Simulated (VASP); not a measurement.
# CoPtO2: relaxation of shape and atoms at fixed volume with PBE

CoPtO2:

```
Co Pt O
1.0
     1.40548    0.81146    5.90785
    -1.40548    0.81146    5.90785
     0.00000   -1.62291    5.90785
Co Pt O
1 1 2
Cartesian
  0.0000 0.0000 8.8618
  0.0000 0.0000 0.0000
  0.0000 0.0000 15.7356
  0.0000 0.0000 1.9879
```

This cell differs from its parent crystal: volume scaled by 0.960.

- Program: VASP 6.6.1
- Task: relaxation of shape and atoms at fixed volume
- Functional: PBE
- Potentials or basis: VASP PAW PBE potentials, release 64 (Co, Pt, O)
- Cutoff: 600 eV
- k mesh: 14 × 14 × 14
- Occupations: gaussian, width 0.05 eV
- Spin: no spin polarisation
- Dipole correction: no
- Further INCAR settings: ALGO = Normal; EDIFF = 1e-07; IBRION = 2; EDIFFG = -0.01; NSW = 60; ISIF = 4

```
Energy gained by relaxing : 0.4 meV/atom
Ionic steps               : 5
Pressure after relaxing   : 10.0 GPa
```

Step by step:
```csv
step,energy change (eV),largest force (eV/Å),pressure (GPa),volume (Å³)
1,0.0000,0.0496,10.47,40.43
2,-0.0013,0.0837,10.00,40.43
3,-0.0013,0.0790,10.07,40.43
4,-0.0015,0.0393,9.98,40.43
5,-0.0015,0.0005,10.02,40.43
```

Final structure:
```yaml
crystal:
  lattice:
    - [1.40242, 0.80969, 5.93369]
    - [-1.40242, 0.80969, 5.93369]
    - [0.00000, -1.61938, 5.93369]
  atoms:
    - { symbol: Co, position: [0.50000, 0.50000, 0.50000] }
    - { symbol: Pt, position: [0.00000, 0.00000, 0.00000] }
    - { symbol: O, position: [0.88811, 0.88811, 0.88811] }
    - { symbol: O, position: [0.11189, 0.11189, 0.11189] }
```

Levels at points of the mesh, in eV from the Fermi level:
```csv
k point,band 14,band 15,band 16,band 17,band 18,band 19
"(0.00, 0.00, 0.00)",-1.82,-1.82,-1.76,1.71,1.71,2.66
"(0.50, 0.00, 0.00)",-1.16,-0.14,0.92,1.16,1.16,2.28
"(0.50, 0.50, 0.00)",-1.19,-0.14,0.02,1.60,2.11,2.27
"(0.50, 0.50, 0.50)",-1.09,-0.94,-0.94,1.27,1.27,3.85
```

It took 46 min on 1 thread of Intel(R) Xeon(R) Platinum 8488C (Sapphire Rapids) (shared host), peak memory 0.62 GiB.

Caveat: the cell differs from its parent crystal (volume scaled by 0.960); spin-orbit coupling is left out, which moves the levels of the heavy elements; an odd number of electrons without spin polarisation forces a metal; a magnetic or distorted state may lie lower; the run has no spin polarisation; semilocal functionals often make such compounds metallic where correlation or magnetic order opens a gap, which also shifts bond lengths. Spin polarisation is off, so any magnetic state and its effect on volume and gap are missing.
